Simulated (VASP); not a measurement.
Input of a VASP 6.6.1 run:

Contents of INCAR:

```
SYSTEM = Sb
PREC = Accurate
ENCUT = 520
EDIFF = 1E-6
ISMEAR = -1
SIGMA = 0.05
LREAL = .FALSE.
LASPH = .TRUE.
NELM = 80
ALGO = Normal
ISIF = 2
LWAVE = .FALSE.
LCHARG = .FALSE.
GGA = PE
NBANDS = 12
```

The input KPOINTS:

```
Automatic mesh
0
G
  9 6 6
  0 0 0
```

The input POSCAR:

```
Sb
1.0
    3.1348568501      0.0000000000      0.0140580073
    0.0000000000      4.3791969344      0.0000000000
   -0.0192337357      0.0000000000      4.3795430703
Sb
2
Direct
    0.0000950595      0.2500000000      0.2500285057
    0.9999049405      0.7500000000      0.7499714943
```

Potentials or basis: VASP PAW PBE potentials, release 64 (Sb).

Run with:

```sh
$ cat potpaw_PBE.64/Sb/POTCAR > POTCAR
$ mpirun -np 1 vasp_std > vasp.out
```

**Question.** What does it give for the band gap on the k mesh?

**Answer.** Zero (bands 5 and 6 overlap by 8.22 eV).

**Question.** Predict the pressure.

**Answer.** 0.0 GPa.

Caveat: spin-orbit coupling is left out, which moves the levels of the heavy elements.

The PBE single point behind this (2 atoms in its input) needed 15 s of wall time on one MPI rank of Intel Xeon 6975P-C (Granite Rapids). The host was shared with other jobs, which can slow a run.
